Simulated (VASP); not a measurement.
Set up this calculation in VASP 6.6.1, as the native input.

* Task: single point
* Functional: PBE
* Potentials or basis: VASP PAW PBE potentials, release 64 (Yb, H)
* Cutoff: 600 eV
* k mesh: 7 × 7 × 7
* Occupations: gaussian, width 0.1 eV
* Spin: no spin polarisation
* Dipole correction: no
* Further INCAR settings: ALGO = Normal; EDIFF = 1e-06; NBANDS = 22

The structure of YbH3 lies in POSCAR:

```
YbH3
1.0
    0.0000000000      2.5778419662      2.5778419662
    2.5778419662      0.0000000000      2.5778419662
    2.5778419662      2.5778419662      0.0000000000
Yb H
1 3
Direct
    0.0000000000      0.0000000000      0.0000000000
    0.7500000000      0.7500000000      0.7500000000
    0.2500000000      0.2500000000      0.2500000000
    0.5000000000      0.5000000000      0.5000000000
```

These files were run (other wordings do the same):

INCAR

```
SYSTEM = YbH3
  ALGO = Normal
  EDIFF = 1E-6
  ENCUT = 600
  GGA = PE
  GGA_COMPAT = .False.
  ISIF = 2
  ISMEAR = 0
  LASPH = .True.
  LCHARG = .False.
  LMAXMIX = 6
  LREAL = .False.
  LWAVE = .False.
  NBANDS = 22
  NELM = 200
  PREC = Accurate
  SIGMA = 0.1
```

KPOINTS

```
k-points
0
Gamma
  7 7 7
  0 0 0
```

Potentials or basis: VASP PAW PBE potentials, release 64 (Yb, H).

Command:

```sh
$ cat potpaw_PBE.64/Yb/POTCAR potpaw_PBE.64/H/POTCAR > POTCAR
$ mpirun -np 1 vasp_std > vasp.out
```

It gave:

| Quantity | Value |
| --- | --- |
| Pressure | -3.5 GPa |
| Band gap on the k mesh | zero (an odd number of electrons rules out a gap without spin polarisation) |

Caveat: the cell stands under tension; spin-orbit coupling is left out, which moves the levels of the heavy elements; an odd number of electrons without spin polarisation forces a metal; a magnetic or distorted state may lie lower.

Run time: 52 s on 1 thread of Intel Xeon 8481C (shared host), peak memory 0.19 GiB.
